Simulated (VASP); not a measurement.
# AlAs (F-43m) in VASP: further runs, part 2 of 2

VASP 6.6.1. Earlier steps stand in the parts before.

**3. Single point, BLYP+D4**

This run uses another cell than the first one, of 22.67 Å³/atom.

INCAR

```
SYSTEM = AlAs
AGGAC    = 1.0          
AGGAX    = 1.0          
ALDAC    = 0.0          
ALDAX    = 1.0          
ALGO     = Normal         ! electronic algorithm
EDIFF    = 1E-6           ! SCF threshold, eV
ENCUT    = 500            ! plane-wave cutoff, eV
GGA      = B5             ! functional
GGA_COMPAT= .FALSE.      
ISIF     = 2              ! what is computed and relaxed
ISMEAR   = -1             ! smearing method
IVDW     = 13             ! dispersion correction
LASPH    = .TRUE.         ! aspherical terms in the spheres
LCHARG   = .TRUE.         ! write CHGCAR
LELF     = .TRUE.         ! ELF
LREAL    = .FALSE.        ! projectors in reciprocal space
LVHAR    = .TRUE.       
LWAVE    = .FALSE.        ! write WAVECAR
NBANDS   = 11             ! bands
NELM     = 120            ! most SCF steps
PREC     = Accurate       ! precision mode
SIGMA    = 0.05           ! smearing width, eV
VDW_A1   = 0.44488865   
VDW_A2   = 4.0933009    
VDW_S6   = 1.0          
VDW_S8   = 2.34076671
```

KPOINTS

```
k-points
0
G
  8 8 8
  0 0 0
```

POSCAR

```
AlAs
1.0
    0.0000000000      2.8304000000      2.8304000000
    2.8304000000      0.0000000000      2.8304000000
    2.8304000000      2.8304000000      0.0000000000
As Al
1 1
Direct
    0.7500000000      0.7500000000      0.7500000000
    0.0000000000      0.0000000000      0.0000000000
```

Potentials or basis: VASP PAW PBE potentials, release 64 (As, Al).

Launch:

```bash
> cat potpaw_PBE.64/As/POTCAR potpaw_PBE.64/Al/POTCAR > POTCAR
> mpirun -np 1 vasp_std > vasp.out
```

Run time: 36 s. Hardware: 1 thread of Intel Xeon 8259CL, shared host; peak memory 0.17 GiB.

It converged, with:

- Free energy: -9.3814 eV
- Pressure: 0.4 GPa
- Band gap on the k mesh: 1.69 eV (least direct gap 2.11 eV)
- Dispersion energy per atom: -0.639 eV

Levels at points of the mesh, in eV from the valence-band top:
| k point | band 1 | band 2 | band 3 | band 4 | band 5 | band 6 | band 7 | band 8 |
| --- | --- | --- | --- | --- | --- | --- | --- | --- |
| (0.00, 0.00, 0.00) | -11.84 | 0.00 | 0.00 | 0.00 | 2.11 | 4.38 | 4.38 | 4.38 |
| (0.50, 0.00, 0.00) | -10.45 | -5.49 | -0.81 | -0.81 | 2.22 | 4.82 | 4.82 | 8.07 |
| (0.50, 0.50, 0.00) | -9.91 | -5.39 | -2.13 | -2.13 | 1.69 | 2.43 | 10.39 | 10.39 |

Caveat: the PAW data sets were made with another functional, which shifts forces and pressure a little. A k mesh can miss the band edges.

**4. Single point, BLYP+D4**

This run uses another cell than the first one, of 23.13 Å³/atom.

INCAR

```
  PREC = Accurate
  ENCUT = 500
  EDIFF = 1E-6
  ISMEAR = -1
  SIGMA = 0.05
  LREAL = F
  LASPH = T
  NELM = 120
  ALGO = Normal
  ISIF = 2
  LWAVE = F
  LCHARG = F
  GGA = B5
  ALDAX = 1.0
  AGGAX = 1.0
  AGGAC = 1.0
  ALDAC = 0.0
  IVDW = 13
  VDW_S6 = 1.0
  VDW_S8 = 2.34076671
  VDW_A1 = 0.44488865
  VDW_A2 = 4.0933009
  NBANDS = 11
  GGA_COMPAT = F
```

KPOINTS

```
Automatic mesh
0
Gamma
  8 8 8
```

POSCAR

```
AlAs
1.0
    0.0000000000      2.8491449171      2.8491449171
    2.8491449171      0.0000000000      2.8491449171
    2.8491449171      2.8491449171      0.0000000000
As Al
1 1
Direct
    0.7500000000      0.7500000000      0.7500000000
    0.0000000000      0.0000000000      0.0000000000
```

Launch:

```bash
> cat potpaw_PBE.64/As/POTCAR potpaw_PBE.64/Al/POTCAR > POTCAR
> mpirun -np 1 vasp_std > vasp.out
```

Run time: 33 s. Hardware: 1 thread of Intel Xeon 8259CL, shared host; peak memory 0.17 GiB.

The run converged. Its results:

* Free energy: -9.3797 eV
* Pressure: -1.0 GPa
* Band gap on the k mesh: 1.72 eV (least direct gap 1.95 eV)
* Dispersion energy per atom: -0.626 eV

Levels at points of the mesh, in eV from the valence-band top:
```
           k point  band 2  band 3  band 4  band 5  band 6  band 7
(0.00, 0.00, 0.00)    0.00    0.00    0.00    1.95    4.34    4.34
(0.50, 0.00, 0.00)   -5.40   -0.80   -0.80    2.14    4.80    4.80
(0.50, 0.50, 0.00)   -5.32   -2.08   -2.08    1.72    2.42   10.23
```

Caveat: the PAW data sets were made with another functional, which shifts forces and pressure a little. A k mesh can miss the band edges.

**5. Single point, SVWN5**

This run uses another cell than the first one, of 22.28 Å³/atom.

INCAR

```
SYSTEM = AlAs
ALGO = Normal ; EDIFF = 1E-6
ENCUT = 500 ; GGA = VW
GGA_COMPAT = .FALSE. ; ISIF = 2
ISMEAR = -1 ; LASPH = .TRUE.
LCHARG = .TRUE. ; LELF = .TRUE.
LREAL = .FALSE. ; LVHAR = .TRUE.
LWAVE = .FALSE. ; NBANDS = 11
NELM = 120 ; PREC = Accurate
SIGMA = 0.05
```

KPOINTS

```
k-points
0
G
  8 8 8
  0 0 0
```

POSCAR

```
AlAs
1.0
    0.0000000000      2.8138956055      2.8138956055
    2.8138956055      0.0000000000      2.8138956055
    2.8138956055      2.8138956055      0.0000000000
As Al
1 1
Direct
    0.7500000000      0.7500000000      0.7500000000
    0.0000000000      0.0000000000      0.0000000000
```

Potentials or basis: VASP PAW PBE potentials, release 64 (As, Al).

Launch:

```bash
> cat potpaw_PBE.64/As/POTCAR potpaw_PBE.64/Al/POTCAR > POTCAR
> mpirun -np 1 vasp_std > vasp.out
```

OUTCAR:

```text
SYSTEM = AlAs
   EDIFF = 1E-6
   ENCUT = 500
   GGA = VW
   ISIF = 2
   ISMEAR = -1
   LASPH = .TRUE.
   LREAL = .FALSE.
   NELM = 120
   PREC = Accurate

 ion  position               nearest neighbor table
   1  0.750  0.750  0.750-   2 2.44   2 2.44   2 2.44   2 2.44
   2  0.000  0.000  0.000-   1 2.44   1 2.44   1 2.44   1 2.44

  LATTYP: Found a face centered cubic cell.
 ALAT       =     5.6277912110

  Lattice vectors:

 A1 = (   0.0000000000,   2.8138956055,   2.8138956055)
 A2 = (   2.8138956055,   0.0000000000,   2.8138956055)
 A3 = (   2.8138956055,   2.8138956055,   0.0000000000)

[... 512 lines left out ...]
      8      11.4499      0.00000
      9      12.1624      0.00000
     10      14.8236      0.00000
     11      16.0986      0.00000

 [... further k-points ...]
[... 5 lines left out ...]
  --------------------------------------------------------------------------------------
  -------------------------------------------------------------------------------------
  Total        0.1456395      0.1456395      0.1456395      0.0000000     -0.0000000     -0.0000000
  in kB        5.2364367      5.2364367      5.2364367      0.0000000     -0.0000000     -0.0000000
  external PRESSURE =       5.2364367 kB  Pullay stress =       0.0000000 kB

 VOLUME and BASIS-vectors are now :
 -----------------------------------------------------------------------------
  energy-cutoff  :      500.00
  volume of cell :       44.56
      direct lattice vectors                 reciprocal lattice vectors
     0.000000000  2.813895605  2.813895605    -0.177689605  0.177689605  0.177689605
     2.813895605  0.000000000  2.813895605     0.177689605 -0.177689605  0.177689605
     2.813895605  2.813895605  0.000000000     0.177689605  0.177689605 -0.177689605

 POSITION                                       TOTAL-FORCE (eV/Angst)
 -----------------------------------------------------------------------------------
      4.22084      4.22084      4.22084        -0.000000      0.000000      0.000000
      0.00000      0.00000      0.00000         0.000000     -0.000000     -0.000000
 -----------------------------------------------------------------------------------
    total drift:                               -0.000000     -0.000000     -0.000000

  FREE ENERGIE OF THE ION-ELECTRON SYSTEM (eV)
  ---------------------------------------------------
  free  energy   TOTEN  =       -10.5039708252 eV

  energy  without entropy=      -10.5039707840  energy(sigma->0) =      -10.50397080
```

stdout:

```text
POSCAR found type information on POSCAR AsAl
 POSCAR found :  2 types and       2 ions
 scaLAPACK will be used
 -----------------------------------------------------------------------------
|                                                                             |
|                                                                             |
|     You enforced a specific xc type in the INCAR file but a different       |
|     I HOPE YOU KNOW WHAT YOU ARE DOING!                                     |
|                                                                             |
 -----------------------------------------------------------------------------

 LDA part: xc-table for (Slater(with rela. corr.)+VWN5), standard interpolation
 POSCAR, INCAR and KPOINTS ok, starting setup
 FFT: planning ... GRIDC
 FFT: planning ... GRID_SOFT
 FFT: planning ... GRID
 WAVECAR not read
 entering main loop
```

It took 24 s on 1 thread of Intel Xeon 8259CL, shared host; peak memory 0.15 GiB.

Results:

```
Free energy            : -10.5040 eV
Pressure               : 0.5 GPa
Band gap on the k mesh : 1.31 eV (least direct gap 2.00 eV)
```

Levels at points of the mesh, in eV from the valence-band top:
| k point | band 2 | band 3 | band 4 | band 5 | band 6 | band 7 |
| --- | --- | --- | --- | --- | --- | --- |
| (0.00, 0.00, 0.00) | 0.00 | 0.00 | 0.00 | 2.00 | 4.28 | 4.28 |
| (0.50, 0.00, 0.00) | -5.68 | -0.84 | -0.84 | 2.08 | 4.66 | 4.66 |
| (0.50, 0.50, 0.00) | -5.51 | -2.22 | -2.22 | 1.31 | 2.20 | 10.36 |

Caveat: the PAW data sets were made with another functional, which shifts forces and pressure a little.

**6. The runs side by side**

```csv
level,cell,gap on the mesh (eV),pressure (GPa)
BLYP+D4,"a = 3.976 Å, angles 60.0°, 2 atoms",1.66,2.0
BLYP+D4,"a = 4.003 Å, angles 60.0°, 2 atoms",1.69,0.4
BLYP+D4,"a = 4.029 Å, angles 60.0°, 2 atoms",1.72,-1.0
SVWN5,"a = 3.979 Å, angles 60.0°, 2 atoms",1.31,0.5
```

Alike in all rows: task single point; potentials or basis VASP PAW PBE potentials, release 64 (As, Al); no spin polarisation; k mesh 8 × 8 × 8; cutoff (eV) 500; smearing fermi-dirac 0.05 eV.

Caveats: the PAW data sets were made with another functional, which shifts forces and pressure a little.

Absolute energies hang on the potentials; compare differences alone.
